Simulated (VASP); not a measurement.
# PbF2 (Fm-3m) in VASP: a series of runs

Aim: see how the results for PbF2 move with the level of theory and the settings. Levels: PBE+D3(BJ), BLYP. Tasks: single point.

All numbers are computed with VASP 6.6.1; they aren't measurements. Logs are shortened: lines on timing, memory, paths and dates and some standing lists are left out, and cuts for length are marked.

## Step 1: The cell of the first run

The structure is cubic, space group Fm-3m (No. 225). Conventional cell: a = 5.952 Å, b = 5.952 Å, c = 5.952 Å, α = 90.00°, β = 90.00°, γ = 90.00°. Pb (site symmetry m-3m) has 8 F at 2.58 Å within 3.4 Å. F (site symmetry -43m) has 4 Pb at 2.58 Å and 6 F at 2.98 Å within 3.4 Å.

## Step 2: Single point, PBE+D3(BJ) (17.57 Å³/atom)

Contents of INCAR:

```
SYSTEM = PbF2
ALGO = Normal ; EDIFF = 1E-6
ENCUT = 600 ; GGA = PE
GGA_COMPAT = .False. ; ISIF = 2
ISMEAR = 0 ; IVDW = 12
LASPH = .True. ; LCHARG = .True.
LELF = .True. ; LREAL = .False.
LVHAR = .True. ; LWAVE = .False.
NBANDS = 21 ; NELM = 120
PREC = Accurate ; SIGMA = 0.05
```

Contents of KPOINTS:

```
k-points
0
Gamma
  8 8 8
  0 0 0
```

Contents of POSCAR:

```
PbF2
1.0
    0.0000000000      2.9761552124      2.9761552124
    2.9761552124      0.0000000000      2.9761552124
    2.9761552124      2.9761552124      0.0000000000
Pb F
1 2
Direct
    0.0000000000      0.0000000000      0.0000000000
    0.2500000000      0.2500000000      0.2500000000
    0.7500000000      0.7500000000      0.7500000000
```

Potentials or basis: VASP PAW PBE potentials, release 64 (Pb_d, F).

Command:

```
> cat potpaw_PBE.64/Pb_d/POTCAR potpaw_PBE.64/F/POTCAR > POTCAR
> mpirun -np 1 vasp_std > vasp.out
```

OUTCAR:

```text
SYSTEM = PbF2
   EDIFF = 1E-6
   ENCUT = 600
   GGA = PE
   ISIF = 2
   ISMEAR = 0
   IVDW = 12
   LASPH = .True.
   LREAL = .False.
   NELM = 120
   PREC = Accurate
 IVDW          = 12

 ion  position               nearest neighbor table
   1  0.000  0.000  0.000-   3 2.58   3 2.58   3 2.58   2 2.58   3 2.58   2 2.58   2 2.58   2 2.58

   2  0.250  0.250  0.250-   1 2.58   1 2.58   1 2.58   1 2.58
   3  0.750  0.750  0.750-   1 2.58   1 2.58   1 2.58   1 2.58

  LATTYP: Found a face centered cubic cell.
 ALAT       =     5.9523104248

  Lattice vectors:

 A1 = (   0.0000000000,   2.9761552124,   2.9761552124)
 A2 = (   2.9761552124,   0.0000000000,   2.9761552124)
 A3 = (   2.9761552124,   2.9761552124,   0.0000000000)

Analysis of symmetry for initial positions (statically):
=====================================================================
 Subroutine PRICEL returns:
 Original cell was already a primitive cell.

 Routine SETGRP: Setting up the symmetry group for a
 face centered cubic supercell.

 Subroutine GETGRP returns: Found 48 space group operations
 (whereof 48 operations were pure point group operations)
 out of a pool of 48 trial point group operations.

The static configuration has the point symmetry O_h .

Analysis of symmetry for dynamics (positions and initial velocities):
=====================================================================
 Subroutine PRICEL returns:
 Original cell was already a primitive cell.

 Routine SETGRP: Setting up the symmetry group for a
 face centered cubic supercell.

 Subroutine GETGRP returns: Found 48 space group operations
 (whereof 48 operations were pure point group operations)
 out of a pool of 48 trial point group operations.

The dynamic configuration has the point symmetry O_h .

 Subroutine INISYM returns: Found 48 space group operations
 (whereof 48 operations are pure point group operations),
 and found     1 'primitive' translations

----------------------------------------------------------------------------------------

                                     Primitive cell

  volume of cell :      52.7226

  direct lattice vectors                    reciprocal lattice vectors
     0.000000000  2.976155212  2.976155212    -0.168001991  0.168001991  0.168001991
     2.976155212  0.000000000  2.976155212     0.168001991 -0.168001991  0.168001991
     2.976155212  2.976155212  0.000000000     0.168001991  0.168001991 -0.168001991

  length of vectors
     4.208919065  4.208919065  4.208919065     0.290987983  0.290987983  0.290987983

  position of ions in fractional coordinates (direct lattice)
     0.000000000  0.000000000  0.000000000
     0.250000000  0.250000000  0.250000000
     0.750000000  0.750000000  0.750000000

  ion indices of the primitive-cell ions
   primitive index   ion index
                 1           1
                 2           2
                 3           3

----------------------------------------------------------------------------------------

 KPOINTS: k-points

Automatic generation of k-mesh.
 Grid dimensions read from file:
 generate k-points for:    8    8    8

 Generating k-lattice:

  Cartesian coordinates                     Fractional coordinates (reciprocal lattice)
    -0.021000249  0.021000249  0.021000249     0.125000000  0.000000000  0.000000000
     0.021000249 -0.021000249  0.021000249     0.000000000  0.125000000  0.000000000
     0.021000249  0.021000249 -0.021000249     0.000000000  0.000000000  0.125000000

  Length of vectors
     0.036373498  0.036373498  0.036373498

  Shift w.r.t. Gamma in fractional coordinates (k-lattice)
     0.000000000  0.000000000  0.000000000

 Subroutine IBZKPT returns following result:
 ===========================================

 Found     29 irreducible k-points:

 Following reciprocal coordinates:
            Coordinates               Weight
  0.000000  0.000000  0.000000      1.000000
  0.125000  0.000000  0.000000      8.000000
  0.250000  0.000000  0.000000      8.000000
  0.375000  0.000000  0.000000      8.000000
  0.500000  0.000000  0.000000      4.000000
  0.125000  0.125000  0.000000      6.000000
[... 16 lines left out ...]
  0.500000  0.250000  0.125000     48.000000
 -0.375000  0.250000  0.125000     24.000000
 [... further k-points ...]
   k-points           NKPTS =     29   k-points in BZ     NKDIM =     29   number of bands    NBANDS=     21
   number of dos      NEDOS =    301   number of ions     NIONS =      3
   total plane-waves  NPLWV =  46656
   dimension x,y,z NGX =    36 NGY =   36 NGZ =   36
   dimension x,y,z NGXF=    72 NGYF=   72 NGZF=   72
   ions per type =               1   2
   NGX,Y,Z   is equivalent  to a cutoff of  14.22, 14.22, 14.22 a.u.
   NGXF,Y,Z  is equivalent  to a cutoff of  28.44, 28.44, 28.44 a.u.
 SYSTEM =  PbF2
   PREC   = accura    normal or accurate (medium, high low for compatibility)
   ISTART =      0    job   : 0-new  1-cont  2-samecut
   ICHARG =      2    charge: 1-file 2-atom 10-const
   ISPIN  =      1    spin polarized calculation?
   LNONCOLLINEAR =      F non collinear calculations
   LSORBIT =      F    spin-orbit coupling
   LASPH  =      T    aspherical Exc in radial PAW
   ENCUT  =  600.0 eV  44.10 Ry    6.64 a.u.   8.41  8.41  8.41*2*pi/ulx,y,z
   NELM   =    120;   NELMIN=  2; NELMDL= -5     # of ELM steps
   EDIFF  = 0.1E-05   stopping-criterion for ELM
   LREAL  =      F    real-space projection
   EDIFFG = 0.1E-04   stopping-criterion for IOM
   NSW    =      0    number of steps for IOM
   IBRION =     -1    ionic relax: 0-MD 1-quasi-New 2-CG
   NFREE  =      0    steps in history (QN), initial steepest desc. (CG)
   ISIF   =      2    stress and relaxation
   ISYM   =      2    0-nonsym 1-usesym 2-fastsym
   POTIM  = 0.5000    time-step for ionic-motion
   TEBEG  =    0.0;   TEEND  =   0.0 temperature during run
   PSTRESS=    0.0 pullay stress
   NELECT =      28.0000    total number of electrons
   NUPDOWN=      -1.0000    fix difference up-down
   EMIN   =  10.00;   EMAX   =-10.00  energy-range for DOS
   EFERMI =   0.00;   METHOD = LEGACY
   ISMEAR =     0;   SIGMA  =   0.05  broadening in eV -4-tet -1-fermi 0-gaus
   EFERMI_NEDOS =   21; number of points for ismear=-14 and -15
   IALGO  =     38    algorithm
   IMIX   =      4    mixing-type and parameters
     AMIX     =   0.40;   BMIX     =  1.00
     AMIX_MAG =   1.60;   BMIX_MAG =  1.00
  volume/ion in A,a.u.               =      17.57       118.60
  Fermi-wavevector in a.u.,A,eV,Ry     =   1.325751  2.505306 23.913810  1.757615
  Thomas-Fermi vector in A             =   2.455189
   LORBIT       =      0    0 simple, 1 ext, 2 COOP (PROOUT), +10 PAW based schemes
   GGA     = PE    functional components
   LHFCALC =     F    Hartree Fock is set to
   AEXX    =    0.0000 exact exchange contribution
   IVDW    =    12    specifies the selected vdW correction
   LEPSILON=     F    determine dielectric tensor
   LRPA    =     F    only Hartree local field effects (RPA)
 non-spin polarized calculation
 Gauss-broadening in eV      SIGMA  =   0.05
  energy-cutoff  :      600.00
  volume of cell :       52.72
 maximum number of plane-waves:      1807
 NGX is ok and might be reduce to    36

 number of electron      28.0000005 magnetization

 Free energy of the ion-electron system (eV)
  ---------------------------------------------------
  ext. energy  EPLUGINS =         0.00000000
  ---------------------------------------------------
  free energy    TOTEN  =       -14.34693521 eV

  energy without entropy =      -14.34693521  energy(sigma->0) =      -14.34693521

 E-fermi :   1.9529     XC(G=0):  -9.3433

 val. band max:        1.7327273767   @ k =  -0.2500   0.5000   0.2500
 cond. band min:       6.1516686054   @ k =   0.5000   0.5000   0.0000
 fundamental gap:      4.4189412287
 Fermi energy:         1.9529042972

 k-point     1 :       0.0000    0.0000    0.0000
  band No.  band energies     occupation
      1     -19.2620      2.00000
      2     -18.6647      2.00000
      3     -12.6891      2.00000
      4     -12.6891      2.00000
      5     -12.6891      2.00000
      6     -12.6378      2.00000
[... 13 lines left out ...]
     20      16.8574      0.00000
     21      19.1534      0.00000

 k-point     2 :       0.1250    0.0000    0.0000
  band No.  band energies     occupation
      1     -19.2331      2.00000
      2     -18.6909      2.00000
      3     -12.6833      2.00000
      4     -12.6833      2.00000
      5     -12.6588      2.00000
      6     -12.6377      2.00000
[... 13 lines left out ...]
     20      16.4348      0.00000
     21      18.5884      0.00000

 k-point     3 :       0.2500    0.0000    0.0000
  band No.  band energies     occupation
      1     -19.1571      2.00000
      2     -18.7590      2.00000
      3     -12.6746      2.00000
      4     -12.6746      2.00000
      5     -12.6318      2.00000
      6     -12.6318      2.00000
[... 13 lines left out ...]
     20      15.8679      0.00000
     21      17.3595      0.00000

 k-point     4 :       0.3750    0.0000    0.0000
  band No.  band energies     occupation
      1     -19.0592      2.00000
      2     -18.8465      2.00000
      3     -12.6738      2.00000
      4     -12.6738      2.00000
      5     -12.6178      2.00000
      6     -12.6178      2.00000
[... 13 lines left out ...]
     20      15.5486      0.00000
     21      16.3200      0.00000

 k-point     5 :       0.5000    0.0000    0.0000
  band No.  band energies     occupation
      1     -18.9852      2.00000
      2     -18.9156      2.00000
      3     -12.6750      2.00000
      4     -12.6750      2.00000
      5     -12.6106      2.00000
      6     -12.6106      2.00000
[... 13 lines left out ...]
     20      15.4582      0.00000
     21      15.9093      0.00000
[... 382 lines left out ...]
     20      18.4308      0.00000
     21      19.0022      0.00000

 k-point    22 :       0.3750    0.2500    0.1250
  band No.  band energies     occupation
      1     -19.1035      2.00000
      2     -18.8038      2.00000
      3     -12.6571      2.00000
      4     -12.6519      2.00000
      5     -12.6423      2.00000
      6     -12.6144      2.00000
[... 13 lines left out ...]
     20      16.9848      0.00000
     21      17.8218      0.00000

 k-point    23 :       0.5000    0.2500    0.1250
  band No.  band energies     occupation
      1     -19.0257      2.00000
      2     -18.8713      2.00000
      3     -12.6573      2.00000
      4     -12.6487      2.00000
      5     -12.6253      2.00000
      6     -12.5931      2.00000
[... 13 lines left out ...]
     20      17.5370      0.00000
     21      18.0942      0.00000

 k-point    24 :      -0.3750    0.2500    0.1250
  band No.  band energies     occupation
      1     -18.9635      2.00000
      2     -18.9287      2.00000
      3     -12.6574      2.00000
      4     -12.6503      2.00000
      5     -12.6141      2.00000
      6     -12.5845      2.00000
[... 13 lines left out ...]
     20      17.7385      0.00000
     21      18.2288      0.00000

 [... further k-points ...]

------------------------ aborting loop because EDIFF is reached ----------------------------------------

 Edisp (eV)   -0.45476

 E8    (eV) :    -0.1960

  FORCE on cell =-STRESS in cart. coord.  units (eV):
  Direction    XX          YY          ZZ          XY          YZ          ZX
  --------------------------------------------------------------------------------------
  -------------------------------------------------------------------------------------
  Total       0.03820     0.03820     0.03820     0.00000    -0.00000    -0.00000
  in kB       1.16078     1.16078     1.16078     0.00000    -0.00000    -0.00000
  external pressure =        1.16 kB  Pullay stress =        0.00 kB

 VOLUME and BASIS-vectors are now :
 -----------------------------------------------------------------------------
  energy-cutoff  :      600.00
  volume of cell :       52.72
      direct lattice vectors                 reciprocal lattice vectors
     0.000000000  2.976155212  2.976155212    -0.168001991  0.168001991  0.168001991
     2.976155212  0.000000000  2.976155212     0.168001991 -0.168001991  0.168001991
     2.976155212  2.976155212  0.000000000     0.168001991  0.168001991 -0.168001991

 POSITION                                       TOTAL-FORCE (eV/Angst)
 -----------------------------------------------------------------------------------
      0.00000      0.00000      0.00000        -0.000000     -0.000000      0.000000
      1.48808      1.48808      1.48808        -0.000000     -0.000000     -0.000000
      4.46423      4.46423      4.46423         0.000000      0.000000      0.000000
 -----------------------------------------------------------------------------------
    total drift:                                0.000000      0.000000      0.000000

  FREE ENERGIE OF THE ION-ELECTRON SYSTEM (eV)
  ---------------------------------------------------
  free  energy   TOTEN  =       -14.8016939840 eV

  energy  without entropy=      -14.8016939840  energy(sigma->0) =      -14.80169398
```

Run time: 29 s. Hardware: 1 thread of Intel Xeon 8481C, shared host; peak memory 0.23 GiB.

What came out:

| Item | Value |
| --- | --- |
| Free energy | -14.8017 eV |
| Pressure | 0.1 GPa |
| Band gap on the k mesh | 4.42 eV (least direct gap 4.56 eV) |
| Dispersion energy per atom | -0.152 eV |

Caveat: three body term missing; spin-orbit coupling is left out, which moves the levels of the heavy elements.

## Step 3: Single point, BLYP (18.57 Å³/atom)

This run uses another cell than the first one, of 18.57 Å³/atom.

Contents of INCAR:

```
AGGAC = 1.0
AGGAX = 1.0
ALDAC = 0.0
ALDAX = 1.0
ALGO = Normal
EDIFF = 1E-6
ENCUT = 600
GGA = B5
GGA_COMPAT = False
ISIF = 2
ISMEAR = 0
LASPH = True
LCHARG = False
LREAL = False
LWAVE = False
NBANDS = 21
NELM = 120
PREC = Accurate
SIGMA = 0.05
```

Contents of KPOINTS:

```
k-points
0
Gamma
  8 8 8
```

Contents of POSCAR:

```
PbF2
1.0
    0.0000000000      3.0311940490      3.0311940490
    3.0311940490      0.0000000000      3.0311940490
    3.0311940490      3.0311940490      0.0000000000
Pb F
1 2
Direct
    0.0000000000      0.0000000000      0.0000000000
    0.2500000000      0.2500000000      0.2500000000
    0.7500000000      0.7500000000      0.7500000000
```

Potentials or basis: VASP PAW PBE potentials, release 64 (Pb_d, F).

Command:

```
> cat potpaw_PBE.64/Pb_d/POTCAR potpaw_PBE.64/F/POTCAR > POTCAR
> mpirun -np 1 vasp_std > vasp.out
```

OUTCAR:

```text
EDIFF = 1E-6
   ENCUT = 600
   GGA = B5
   ISIF = 2
   ISMEAR = 0
   LASPH = True
   LREAL = False
   NELM = 120
   PREC = Accurate

 ion  position               nearest neighbor table
   1  0.000  0.000  0.000-   3 2.63   3 2.63   3 2.63   2 2.63   3 2.63   2 2.63   2 2.63   2 2.63

   2  0.250  0.250  0.250-   1 2.63   1 2.63   1 2.63   1 2.63
   3  0.750  0.750  0.750-   1 2.63   1 2.63   1 2.63   1 2.63

  LATTYP: Found a face centered cubic cell.
 ALAT       =     6.0623880980

  Lattice vectors:

 A1 = (   0.0000000000,   3.0311940490,   3.0311940490)
 A2 = (   3.0311940490,   0.0000000000,   3.0311940490)
 A3 = (   3.0311940490,   3.0311940490,   0.0000000000)

Analysis of symmetry for initial positions (statically):
=====================================================================
 Subroutine PRICEL returns:
 Original cell was already a primitive cell.

[... 166 lines left out ...]
  ext. energy  EPLUGINS =         0.00000000
  ---------------------------------------------------
  free energy    TOTEN  =       -13.87935557 eV

  energy without entropy =      -13.87935557  energy(sigma->0) =      -13.87935557

 E-fermi :   1.6209     XC(G=0):  -8.7987

 val. band max:        1.3225733696   @ k =   0.5000   0.0000   0.0000
 cond. band min:       5.7901946229   @ k =   0.5000   0.5000   0.0000
 fundamental gap:      4.4676212533
 Fermi energy:         1.6208728991

 k-point     1 :       0.0000    0.0000    0.0000
  band No.  band energies     occupation
      1     -19.1398      2.00000
      2     -18.6257      2.00000
      3     -12.9314      2.00000
      4     -12.9314      2.00000
      5     -12.9314      2.00000
      6     -12.8950      2.00000
[... 565 lines left out ...]
     20      17.0245      0.00000
     21      17.6454      0.00000

 [... further k-points ...]

------------------------ aborting loop because EDIFF is reached ----------------------------------------

  FORCE on cell =-STRESS in cart. coord.  units (eV):
  Direction    XX          YY          ZZ          XY          YZ          ZX
  --------------------------------------------------------------------------------------
  -------------------------------------------------------------------------------------
  Total        0.0024598      0.0024598      0.0024598      0.0000000      0.0000000      0.0000000
  in kB        0.0707509      0.0707509      0.0707509      0.0000000      0.0000000      0.0000000
  external PRESSURE =       0.0707509 kB  Pullay stress =       0.0000000 kB

 VOLUME and BASIS-vectors are now :
 -----------------------------------------------------------------------------
  energy-cutoff  :      600.00
  volume of cell :       55.70
      direct lattice vectors                 reciprocal lattice vectors
     0.000000000  3.031194049  3.031194049    -0.164951498  0.164951498  0.164951498
     3.031194049  0.000000000  3.031194049     0.164951498 -0.164951498  0.164951498
     3.031194049  3.031194049  0.000000000     0.164951498  0.164951498 -0.164951498

 POSITION                                       TOTAL-FORCE (eV/Angst)
 -----------------------------------------------------------------------------------
      0.00000      0.00000      0.00000        -0.000000     -0.000000      0.000000
      1.51560      1.51560      1.51560         0.000000      0.000000     -0.000000
      4.54679      4.54679      4.54679        -0.000000     -0.000000      0.000000
 -----------------------------------------------------------------------------------
    total drift:                                0.000000      0.000000      0.000000

  FREE ENERGIE OF THE ION-ELECTRON SYSTEM (eV)
  ---------------------------------------------------
  free  energy   TOTEN  =       -13.8793555697 eV

  energy  without entropy=      -13.8793555697  energy(sigma->0) =      -13.87935557
```

Run time: 52 s. Hardware: 1 thread of Intel Xeon 8481C, shared host; peak memory 0.22 GiB.

What came out:

```
Free energy            : -13.8794 eV
Pressure               : 0.0 GPa
Band gap on the k mesh : 4.47 eV (least direct gap 4.61 eV)
```

Caveat: the PAW data sets were made with another functional, which shifts forces and pressure a little; spin-orbit coupling is left out, which moves the levels of the heavy elements. A k mesh can miss the band edges.
